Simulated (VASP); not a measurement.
A run of VASP 6.6.1 is set up as follows.

File INCAR:

```
ALGO = Normal ; EDIFF = 1E-7
ENCUT = 520 ; GGA = PE
ISIF = 2 ; ISMEAR = 0
ISPIN = 2 ; LASPH = T
LCHARG = T ; LELF = T
LMAXMIX = 6 ; LORBIT = 11
LREAL = F ; LVHAR = T
LWAVE = F ; MAGMOM = 4 4 4 4 0 0 0 0
NBANDS = 66 ; NELM = 150
PREC = Accurate ; SIGMA = 0.01
```

File KPOINTS:

```
k-points
0
Gamma
  1 1 1
```

POSCAR

```
HoN
1.0
   11.2600000000      0.0000000000      0.0000000000
    0.0000000000     11.2600000000      0.0000000000
    0.0000000000      0.0000000000     11.2600000000
Ho N
4 4
Direct
    0.6000106600      0.6000106600      0.6000106600
    0.6000106600      0.3996447600      0.3996447600
    0.3996447600      0.6000106600      0.3996447600
    0.3996447600      0.3996447600      0.6000106600
    0.5917913000      0.5917913000      0.4078632300
    0.5917913000      0.4078632300      0.5917913000
    0.4078632300      0.5917913000      0.5917913000
    0.4078632300      0.4078632300      0.4078632300
```

Potentials or basis: VASP PAW PBE potentials, release 64 (Ho, N).

The run is started by

```sh
$ cat potpaw_PBE.64/Ho/POTCAR potpaw_PBE.64/N/POTCAR > POTCAR
$ mpirun -np 1 vasp_gam > vasp.out
```

Q: What does it give for the site moments?

A: Ho +3.79; N +0.07 μB.

Q: What does it give for the gap between the frontier levels?

A: 0.88 eV.

Forces in eV/Å, atoms in the order of the input:
```
Ho  -0.295 -0.295 -0.295
Ho  -0.295  0.295  0.295
Ho   0.295 -0.295  0.295
Ho   0.295  0.295 -0.295
N   -0.234 -0.234  0.234
N   -0.234  0.234 -0.234
N    0.234 -0.234 -0.234
N    0.234  0.234  0.234
```

Caveat: the magnetic or orbital state may not be the lowest; spin-orbit coupling is left out, which moves the levels of the heavy elements; semilocal functionals describe open f shells poorly, which spoils levels, moments and volumes. The state reached can hang on the start; a lower one may exist.

Timing: the PBE single point behind this (8 atoms in its input) needed 17 min of wall time on one MPI rank of Intel Xeon 6975P-C (Granite Rapids). The host was shared with other jobs.
